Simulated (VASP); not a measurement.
Wanted: the native input for a VASP 6.6.1 run.

```yaml
Task: single point
Functional: PBE
Dispersion: D3(BJ)
Potentials_or_basis: VASP PAW PBE potentials, release 64 (Cr_pv, Se)
Cutoff: 400 eV
k_mesh: 9 × 9 × 1
Occupations: gaussian, width 0.1 eV
Spin: no spin polarisation
Dipole_correction: yes
Further_INCAR_settings: ALGO = Normal; EDIFF = 1e-06; NBANDS = 19; NELMDL = -8
```

The structure of CrSe2 lies in POSCAR:

```
CrSe2
1.0
    3.1731508735      0.0000000000      0.0000000000
   -1.5865754368      2.7480292665      0.0000000000
    0.0000000000      0.0000000000     32.0000000000
Cr Se
1 2
Direct
    0.0000000000      0.0000000000      0.5000000000
    0.3333333333      0.6666666667      0.5491733311
    0.3333333333      0.6666666667      0.4508266689
```

One way to write it, as run:

INCAR

```
PREC = Accurate
ENCUT = 400
EDIFF = 1E-6
ISMEAR = 0
SIGMA = 0.1
LREAL = F
LASPH = T
NELM = 120
ALGO = Normal
ISIF = 2
LWAVE = F
LCHARG = F
LDIPOL = T
IDIPOL = 3
DIPOL = 0.5 0.5 0.500
GGA = PE
IVDW = 12
NBANDS = 19
GGA_COMPAT = F
NELMDL = -8
```

KPOINTS

```
Automatic mesh
0
Gamma
  9 9 1
```

Potentials or basis: VASP PAW PBE potentials, release 64 (Cr_pv, Se).

The run is started by

```bash
$ cat potpaw_PBE.64/Cr_pv/POTCAR potpaw_PBE.64/Se/POTCAR > POTCAR
$ mpirun -np 1 vasp_std > vasp.out
```

Results of the run:

```yaml
Largest_force: 0.021 eV/Å
Band_gap_on_the_k_mesh: 0.80 eV
Dispersion_energy_per_atom: -0.305 eV
```

Wall time 3 min on 1 thread of Intel Xeon 8259CL (shared host), peak memory 0.34 GiB.
